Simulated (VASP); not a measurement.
The system is Ir.

```xyz
1
Lattice="-1.5255 1.5255 1.5255 1.5255 -1.5255 1.5255 1.5255 1.5255 -1.5255" Properties=species:S:1:pos:R:3 pbc="T T T"
Ir    0.0000    0.0000    0.0000
```

This isn't the form of Ir at room conditions, which is fcc.

```yaml
Program: VASP 6.6.1
Task: relaxation of cell and atoms
Functional: LDA
Potentials_or_basis: VASP PAW LDA potentials, release 64 (Ir)
Cutoff: 500 eV
k_mesh: 20 × 20 × 20
Occupations: gaussian, width 0.1 eV
Spin: no spin polarisation
```

At the start: pressure 5.5 GPa; volume 14.20 Å³/atom.

Problem. Where does the relaxation end?

Solution. Over 4 steps the energy falls by 3.6 meV/atom and the volume is 14.41 Å³/atom (+1.5 %); space group Im-3m (No. 229, to 0.1 Å) before and after.

The path:
| step | energy change (eV) | largest force (eV/Å) | pressure (GPa) | volume (Å³) |
| --- | --- | --- | --- | --- |
| 1 | 0.0000 | 0.0000 | 5.52 | 14.20 |
| 2 | 0.0432 | 0.0000 | -17.31 | 15.23 |
| 3 | -0.0036 | 0.0000 | -0.14 | 14.42 |
| 4 | -0.0036 | 0.0000 | -0.01 | 14.41 |

Final structure:
```
CELL_PARAMETERS angstrom
-1.53301 1.53301 1.53301
1.53301 -1.53301 1.53301
1.53301 1.53301 -1.53301
ATOMIC_POSITIONS crystal
Ir 0.00000 0.00000 0.00000
```

Run time: the LDA cell relaxation behind this took 46 s (wall time) on one MPI rank of Intel Xeon (Emerald Rapids). The command was `mpirun -np 1 vasp_std > vasp.out`. The host was shared with other jobs.
